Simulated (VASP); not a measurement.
# Cd16Te13Se3 (P1) in VASP: settings compared, part 2 of 2

VASP 6.6.1. Earlier steps stand in the parts before.

**3. Single point, PBEsol**

The input, INCAR:

```
ALGO = Normal
EDIFF = 1E-6
ENCUT = 500
GGA = PS
GGA_COMPAT = F
ISIF = 2
ISMEAR = -1
ISYM = -1
KPAR = 1
LASPH = T
LCHARG = F
LREAL = Auto
LWAVE = F
NBANDS = 326
NELM = 120
PREC = Accurate
SIGMA = 0.05
```

The input, KPOINTS:

```
explicit points
1
Reciprocal
  0.25000000   0.25000000   0.25000000 1
```

The input, POSCAR:

```
Cd16Te13Se3
1.0
   12.8246368978      0.0000000000      0.0000000000
    0.0000000000     12.8246368978      0.0000000000
    0.0000000000      0.0000000000     12.8246368978
Cd Te Se
32 26 6
Direct
    0.0007810000      0.9994200000      0.0019010000
    0.0002820000      0.9980450000      0.4987170000
    0.0067370000      0.5077370000      0.0064330000
    0.0060910000      0.4954090000      0.4937250000
    0.4933570000      0.9913860000      0.0066880000
    0.5047620000      0.9935780000      0.4939580000
    0.4931580000      0.5071540000      0.9957280000
    0.5041750000      0.5079310000      0.5047040000
    0.2503100000      0.2499490000      0.0002250000
    0.2463800000      0.2574100000      0.4928780000
    0.2565100000      0.7435060000      0.0066450000
    0.2502610000      0.7499650000      0.4999550000
    0.7487500000      0.2517250000      0.0016230000
    0.7507070000      0.2499560000      0.5004100000
    0.7504100000      0.7503200000      0.0001560000
    0.7382550000      0.7485180000      0.4987400000
    0.2577310000      0.9925170000      0.2429340000
    0.2508560000      0.9983260000      0.7485860000
    0.2403260000      0.5017960000      0.2510290000
    0.2573690000      0.5076140000      0.7572890000
    0.7443800000      0.9924890000      0.2576270000
    0.7482630000      0.9983020000      0.7515870000
    0.7485950000      0.5019470000      0.2489980000
    0.7442340000      0.5076560000      0.7425470000
    0.0062610000      0.2547380000      0.2560720000
    0.0005730000      0.2533350000      0.7508990000
    0.0065360000      0.7423950000      0.2439180000
    0.0001190000      0.7498050000      0.7495310000
    0.4988430000      0.2525620000      0.2498240000
    0.4988810000      0.2492060000      0.7493430000
    0.4986960000      0.7605690000      0.2506530000
    0.4988630000      0.7377260000      0.7513790000
    0.1269580000      0.1243210000      0.1276430000
    0.1254750000      0.1269540000      0.6225830000
    0.1263950000      0.6225680000      0.6249010000
    0.6229000000      0.1208060000      0.1266870000
    0.6238300000      0.1225660000      0.6229370000
    0.6204590000      0.6284240000      0.1252340000
    0.3715150000      0.3793970000      0.1252650000
    0.3743240000      0.3786110000      0.6243110000
    0.3790050000      0.8709880000      0.6251330000
    0.8783710000      0.3768230000      0.1264410000
    0.8748870000      0.3782830000      0.6233140000
    0.8750460000      0.8729390000      0.1279280000
    0.8708880000      0.8720450000      0.6222910000
    0.3742990000      0.1228210000      0.3735110000
    0.3753290000      0.1220120000      0.8767760000
    0.3750330000      0.6259890000      0.3721720000
    0.8747360000      0.1243600000      0.3734500000
    0.8746590000      0.1250430000      0.8753460000
    0.8749800000      0.6257990000      0.3752540000
    0.8747060000      0.6236220000      0.8748550000
    0.1268550000      0.3794360000      0.8766340000
    0.1265190000      0.8729370000      0.3705790000
    0.1287060000      0.8705410000      0.8786650000
    0.6240810000      0.3773170000      0.3767940000
    0.6227570000      0.3792340000      0.8733690000
    0.6201260000      0.8708640000      0.8748480000
    0.1295290000      0.6251150000      0.1248360000
    0.6224430000      0.6276980000      0.6243190000
    0.3743670000      0.8691150000      0.1244470000
    0.3742460000      0.6278930000      0.8773320000
    0.1257070000      0.3771940000      0.3724730000
    0.6225370000      0.8712470000      0.3748110000
```

Potentials or basis: VASP PAW PBE potentials, release 64 (Cd, Te, Se).

Command:

```bash
> cat potpaw_PBE.64/Cd/POTCAR potpaw_PBE.64/Te/POTCAR potpaw_PBE.64/Se/POTCAR > POTCAR
> mpirun -np 4 vasp_std > vasp.out
```

Wall time 4.1 min (4 MPI ranks of Intel Xeon 6975P-C (Granite Rapids), shared host); peak memory 0.68 GiB.

The run converged. Its results:

```yaml
Free_energy: -179.4271 eV
Pressure: 0.2 GPa
Largest_force: 0.023 eV/Å
Band_gap_on_the_k_mesh: 1.53 eV
```

Forces in eV/Å, atoms in the order of the input:
```
Cd  -0.004  0.002 -0.001
Cd   0.002  0.000 -0.003
Cd  -0.008 -0.002 -0.007
Cd  -0.004  0.012  0.006
Cd   0.003  0.003 -0.006
Cd  -0.008  0.004  0.004
Cd   0.006 -0.006  0.005
Cd  -0.006 -0.005 -0.005
Cd  -0.003  0.004 -0.003
Cd   0.006 -0.003  0.005
Cd  -0.006  0.005 -0.006
Cd  -0.002  0.002  0.001
Cd  -0.002  0.002  0.000
Cd   0.000  0.003  0.000
Cd  -0.001 -0.002 -0.001
Cd   0.010 -0.001  0.000
Cd  -0.007  0.003  0.001
Cd  -0.001  0.004 -0.003
Cd   0.013  0.000  0.002
Cd  -0.008 -0.004 -0.007
Cd   0.005  0.004 -0.007
Cd   0.001  0.002 -0.001
Cd   0.003 -0.001 -0.001
Cd   0.008 -0.001  0.007
Cd  -0.004 -0.004 -0.008
Cd   0.000  0.005  0.001
Cd  -0.005  0.004  0.004
Cd  -0.002  0.004 -0.001
Cd   0.001 -0.003 -0.001
Cd  -0.001  0.002  0.001
Cd   0.001 -0.012 -0.002
Cd   0.001  0.007 -0.002
Te   0.000  0.001  0.008
Te   0.002 -0.004 -0.001
Te   0.002 -0.012 -0.001
Te   0.005  0.004  0.000
Te   0.002 -0.002  0.000
Te   0.002 -0.006 -0.001
Te   0.005 -0.004  0.000
Te  -0.001  0.000  0.000
Te  -0.002  0.003 -0.002
Te   0.003 -0.005 -0.002
Te  -0.003  0.002  0.001
Te   0.001  0.003  0.010
Te  -0.005  0.001  0.008
Te   0.002  0.000  0.003
Te   0.001 -0.004  0.003
Te  -0.003  0.000 -0.005
Te  -0.003 -0.004 -0.011
Te   0.006 -0.002 -0.004
Te  -0.006  0.009  0.010
Te  -0.005 -0.022 -0.001
Te  -0.003 -0.005 -0.006
Te  -0.004  0.006  0.003
Te   0.004 -0.001  0.005
Te  -0.003  0.000  0.003
Te   0.003 -0.002  0.001
Te   0.002  0.006  0.000
Se   0.003  0.001 -0.003
Se  -0.001  0.003  0.004
Se   0.001  0.001  0.004
Se   0.007  0.006 -0.002
Se  -0.002 -0.005  0.002
Se   0.000  0.005 -0.001
```

Stress tensor (GPa, compression positive):
```
 0.19 -0.18 -0.18
-0.18  0.18 -0.18
-0.18 -0.18  0.19
```

Levels at points of the mesh, in eV from the valence-band top:
```csv
k point,band 285,band 286,band 287,band 288,band 289,band 290,band 291,band 292
"(0.25, 0.25, 0.25)",-0.34,-0.30,-0.01,0.00,1.53,1.98,2.34,2.41
```

Caveat: the PAW data sets were made with another functional, which shifts forces and pressure a little; spin-orbit coupling is left out, which moves the levels of the heavy elements; a shifted mesh leaves out Γ, where band edges can lie. A k mesh can miss the band edges.

**4. Relaxation of volume and atoms at fixed shape, PBEsol**

The input, INCAR:

```
ALGO = Normal
EDIFF = 1E-7
EDIFFG = -0.03
ENCUT = 500
GGA = PS
GGA_COMPAT = False
IBRION = 2
ISIF = 8
ISMEAR = -1
ISYM = -1
KPAR = 1
LASPH = True
LCHARG = False
LREAL = Auto
LWAVE = False
NELM = 120
NELMIN = 4
NSW = 100
PREC = Accurate
SIGMA = 0.05
```

KPOINTS is that of step 3.

The input, POSCAR:

```
Cd16Te13Se3
1.0
   12.8230280000      0.0000000000      0.0000000000
    0.0000000000     12.8230280000      0.0000000000
    0.0000000000      0.0000000000     12.8230280000
Cd Te Se
32 26 6
Direct
    0.0003250000      0.9982450000      0.0031000000
    0.9988310000      0.0032690000      0.5004620000
    0.0016820000      0.5017530000      0.0001490000
    0.0019260000      0.5024440000      0.4970860000
    0.4989830000      0.0001230000      0.0008370000
    0.5006100000      0.9993030000      0.5004880000
    0.5003180000      0.4985030000      0.0024250000
    0.5001400000      0.4995080000      0.5002420000
    0.2523150000      0.2484430000      0.0012450000
    0.2520160000      0.2467220000      0.5007340000
    0.2529380000      0.7495400000      0.9997970000
    0.2507190000      0.7486090000      0.5018470000
    0.7517170000      0.2468960000      0.0021630000
    0.7489070000      0.2501710000      0.5011380000
    0.7510860000      0.7515530000      0.9976750000
    0.7493250000      0.7513840000      0.5001400000
    0.2471030000      0.0007180000      0.2479590000
    0.2497840000      0.0009220000      0.7496580000
    0.2500630000      0.5020810000      0.2520740000
    0.2477830000      0.4988990000      0.7489660000
    0.7483310000      0.9981160000      0.2470880000
    0.7509050000      0.9989200000      0.7478420000
    0.7496240000      0.4981860000      0.2489340000
    0.7505530000      0.4996180000      0.7496330000
    0.9998420000      0.2506520000      0.2498610000
    0.0020520000      0.2515810000      0.7509150000
    0.9999280000      0.7523880000      0.2508560000
    0.0002770000      0.7506860000      0.7482040000
    0.4988080000      0.2488320000      0.2485190000
    0.4991380000      0.2515090000      0.7513600000
    0.5026790000      0.7510470000      0.2486200000
    0.4987280000      0.7487680000      0.7486940000
    0.1243480000      0.1262820000      0.1273570000
    0.1226940000      0.1254510000      0.6266160000
    0.1263870000      0.6230770000      0.6269260000
    0.6251040000      0.1277620000      0.1254690000
    0.6255950000      0.1243780000      0.6243120000
    0.6264850000      0.6251830000      0.1237910000
    0.3773840000      0.3750510000      0.1250840000
    0.3727060000      0.3732360000      0.6216270000
    0.3727700000      0.8750540000      0.6261000000
    0.8760820000      0.3764250000      0.1232850000
    0.8761620000      0.3798120000      0.6231700000
    0.8760400000      0.8741930000      0.1240460000
    0.8727280000      0.8732670000      0.6242320000
    0.3760260000      0.1265520000      0.3775780000
    0.3760970000      0.1266720000      0.8763980000
    0.3731390000      0.6211230000      0.3748160000
    0.8731680000      0.1260330000      0.3730500000
    0.8748160000      0.1254700000      0.8738490000
    0.8721970000      0.6239980000      0.3775040000
    0.8723370000      0.6263870000      0.8768560000
    0.1217320000      0.3763420000      0.8764840000
    0.1259780000      0.8742380000      0.3739380000
    0.1226910000      0.8745890000      0.8753470000
    0.6276810000      0.3777520000      0.3746120000
    0.6212360000      0.3713360000      0.8759990000
    0.6261500000      0.8747120000      0.8750330000
    0.1237780000      0.6223470000      0.1242680000
    0.6241770000      0.6241860000      0.6233580000
    0.3767340000      0.8734410000      0.1226480000
    0.3740450000      0.6251760000      0.8751310000
    0.1236440000      0.3744450000      0.3756510000
    0.6255740000      0.8725960000      0.3765950000
```

Command:

```bash
> cat potpaw_PBE.64/Cd/POTCAR potpaw_PBE.64/Te/POTCAR potpaw_PBE.64/Se/POTCAR > POTCAR
> mpirun -np 4 vasp_std > vasp.out
```

It took 35 min on 4 MPI ranks of Intel Xeon 6975P-C (Granite Rapids), shared host; peak memory 0.71 GiB.

Results (log left out):

| Property | Result |
| --- | --- |
| Free energy | -179.4268 eV |
| Relaxed volume | 33.15 Å³/atom |
| Relaxed cell | a = 12.849 Å, b = 12.849 Å, c = 12.849 Å, α = 90.00°, β = 90.00°, γ = 90.00° |
| Space group after relaxing (to 0.1 Å) | P1 (No. 1) |
| Energy gained by relaxing | 18.5 meV/atom |
| Ionic steps | 11 |
| Pressure after relaxing | -0.1 GPa |
| Largest force after relaxing | 0.028 eV/Å |
| Band gap on the k mesh | 1.52 eV |

Forces on the atoms (eV/Å):
```
Cd  -0.008 -0.002 -0.009
Cd   0.019 -0.014  0.006
Cd   0.001 -0.010  0.004
Cd   0.004 -0.005  0.000
Cd  -0.007  0.005 -0.003
Cd   0.004  0.005 -0.010
Cd  -0.002  0.005  0.004
Cd  -0.001 -0.003 -0.010
Cd   0.005 -0.008 -0.012
Cd   0.002  0.024 -0.014
Cd  -0.020  0.007 -0.001
Cd  -0.015  0.011 -0.001
Cd  -0.013  0.002 -0.001
Cd  -0.016 -0.004 -0.018
Cd   0.009 -0.012  0.006
Cd  -0.002 -0.001 -0.006
Cd   0.005 -0.013  0.004
Cd  -0.004 -0.001 -0.010
Cd  -0.001 -0.013  0.005
Cd  -0.003  0.018  0.000
Cd  -0.012 -0.009  0.017
Cd   0.003  0.004  0.012
Cd  -0.010  0.002  0.012
Cd  -0.006  0.022 -0.004
Cd   0.012  0.004 -0.006
Cd   0.014 -0.020  0.011
Cd   0.014 -0.002 -0.013
Cd   0.006  0.004  0.009
Cd   0.006  0.004 -0.004
Cd   0.000 -0.013  0.015
Cd   0.003 -0.005  0.005
Cd   0.000  0.010  0.004
Te   0.012 -0.014 -0.002
Te   0.008 -0.003 -0.005
Te   0.009  0.004  0.006
Te  -0.003  0.008  0.004
Te  -0.009 -0.014 -0.004
Te  -0.012  0.006  0.002
Te   0.000 -0.001 -0.006
Te   0.006  0.024  0.003
Te  -0.003 -0.011  0.002
Te  -0.008  0.015  0.010
Te   0.001  0.008  0.001
Te   0.009 -0.005  0.001
Te  -0.001 -0.008  0.014
Te   0.007  0.016 -0.012
Te  -0.011 -0.007 -0.002
Te  -0.001  0.016  0.011
Te   0.011 -0.014  0.011
Te  -0.006  0.003  0.016
Te   0.004 -0.008 -0.022
Te   0.003  0.009 -0.008
Te   0.010  0.018 -0.006
Te  -0.002 -0.016 -0.015
Te   0.004 -0.006 -0.018
Te  -0.005  0.024 -0.007
Te  -0.008  0.007 -0.007
Te  -0.006 -0.021  0.013
Se  -0.006 -0.004  0.021
Se  -0.010 -0.005 -0.007
Se   0.011 -0.009  0.009
Se   0.014 -0.019  0.007
Se   0.005  0.016  0.001
Se  -0.011  0.001 -0.005
```

Stress tensor (GPa, compression positive):
```
-0.05 -0.18 -0.18
-0.18 -0.07 -0.18
-0.18 -0.18 -0.06
```

The path:
```tsv
step	energy change (eV)	largest force (eV/Å)	pressure (GPa)	volume (Å³)
1	0.0000	0.9364	0.48	2108.49
2	-0.5314	0.5800	-0.23	2138.61
3	-0.7055	0.3762	-0.83	2167.91
4	-0.9938	0.2531	0.01	2121.68
5	-1.0032	0.2539	0.21	2111.50
6	-1.0994	0.1720	0.11	2114.98
7	-1.1482	0.1830	-0.02	2119.85
8	-1.1707	0.1104	0.00	2118.56
9	-1.1783	0.0583	0.02	2117.23
10	-1.1840	0.0362	-0.03	2119.64
11	-1.1853	0.0280	-0.06	2121.29
```

Final structure:
```
Cd Te Se
1.0
    12.84892    0.00000    0.00000
     0.00000   12.84892    0.00000
     0.00000    0.00000   12.84892
Cd Te Se
32 26 6
Direct
  0.00138 0.99948 0.00248
  0.99913 0.99948 0.49765
  0.00704 0.50917 0.00611
  0.00629 0.49639 0.49318
  0.49364 0.99162 0.00633
  0.50506 0.99296 0.49483
  0.49359 0.50689 0.99571
  0.50426 0.50753 0.50480
  0.25046 0.25046 0.00151
  0.24571 0.25519 0.49349
  0.25797 0.74320 0.00644
  0.25138 0.74933 0.50003
  0.75037 0.25024 0.00105
  0.75095 0.25054 0.50094
  0.74980 0.75120 0.99904
  0.73763 0.74862 0.49948
  0.25687 0.99287 0.24289
  0.25047 0.99879 0.75015
  0.23972 0.50186 0.25090
  0.25681 0.50585 0.75728
  0.74431 0.99251 0.25641
  0.74849 0.99832 0.75012
  0.74950 0.50154 0.24840
  0.74418 0.50624 0.74345
  0.00537 0.25555 0.25639
  0.99989 0.25450 0.75053
  0.00622 0.74336 0.24517
  0.00010 0.74981 0.74918
  0.49866 0.25180 0.25071
  0.49871 0.24992 0.74898
  0.49903 0.76044 0.25013
  0.49870 0.73758 0.75097
  0.12637 0.12508 0.12832
  0.12438 0.12646 0.62342
  0.12670 0.62231 0.62498
  0.62295 0.12108 0.12633
  0.62387 0.12322 0.62285
  0.62118 0.62838 0.12480
  0.37200 0.37959 0.12606
  0.37378 0.37781 0.62356
  0.37847 0.87154 0.62580
  0.87892 0.37685 0.12527
  0.87507 0.37894 0.62287
  0.87490 0.87284 0.12756
  0.87126 0.87214 0.62150
  0.37436 0.12171 0.37410
  0.37545 0.12297 0.87725
  0.37538 0.62547 0.37161
  0.87347 0.12512 0.37263
  0.87561 0.12393 0.87422
  0.87428 0.62635 0.37567
  0.87432 0.62364 0.87449
  0.12631 0.37880 0.87742
  0.12675 0.87343 0.37176
  0.12870 0.87000 0.87945
  0.62447 0.37718 0.37663
  0.62314 0.37814 0.87413
  0.61994 0.87176 0.87368
  0.12956 0.62613 0.12498
  0.62259 0.62700 0.62494
  0.37444 0.86977 0.12446
  0.37433 0.62710 0.87662
  0.12573 0.37657 0.37300
  0.62276 0.87139 0.37474
```

Levels at points of the mesh, in eV from the valence-band top:
| k point | band 285 | band 286 | band 287 | band 288 | band 289 | band 290 | band 291 | band 292 |
| --- | --- | --- | --- | --- | --- | --- | --- | --- |
| (0.25, 0.25, 0.25) | -0.33 | -0.30 | -0.01 | 0.00 | 1.52 | 1.98 | 2.33 | 2.39 |

Caveat: the PAW data sets were made with another functional, which shifts forces and pressure a little; spin-orbit coupling is left out, which moves the levels of the heavy elements; a shifted mesh leaves out Γ, where band edges can lie. A k mesh can miss the band edges.

**5. Summary**

| task | level | cell | k mesh | cutoff (eV) | grid for exact exchange (PRECFOCK) | share of exact exchange | screening parameter | gap on the mesh (eV) | pressure (GPa) | largest force (eV/Å) |
| --- | --- | --- | --- | --- | --- | --- | --- | --- | --- | --- |
| single point | HSE06 | a = 12.825 Å, 64 atoms, atomic positions A | 1 × 1 × 1 | 520 | Fast | 0.25 | 0.2079 1/Å | 1.43 | 1.7 | 0.06 |
| single point | PBEsol | a = 12.825 Å, 64 atoms, atomic positions A | 1 × 1 × 1, shifted | 500 | - | - | - | 1.53 | 0.2 | 0.02 |
| relaxation of volume and atoms at fixed shape | PBEsol | relaxed from a = 12.823 Å, 64 atoms, atomic positions B | 1 × 1 × 1, shifted | 500 | - | - | - | 1.52 | -0.1 | 0.03 |

Alike in all rows: potentials or basis VASP PAW PBE potentials, release 64 (Cd, Te, Se); no spin polarisation; smearing fermi-dirac 0.05 eV.

Caveats: some runs use coarse meshes; the PAW data sets were made with another functional, which shifts forces and pressure a little; spin-orbit coupling is left out, which moves the levels of the heavy elements; a shifted mesh leaves out Γ, where band edges can lie (at least some runs).

Total energies depend on the potentials used, so only differences within one code and one set of settings carry meaning.
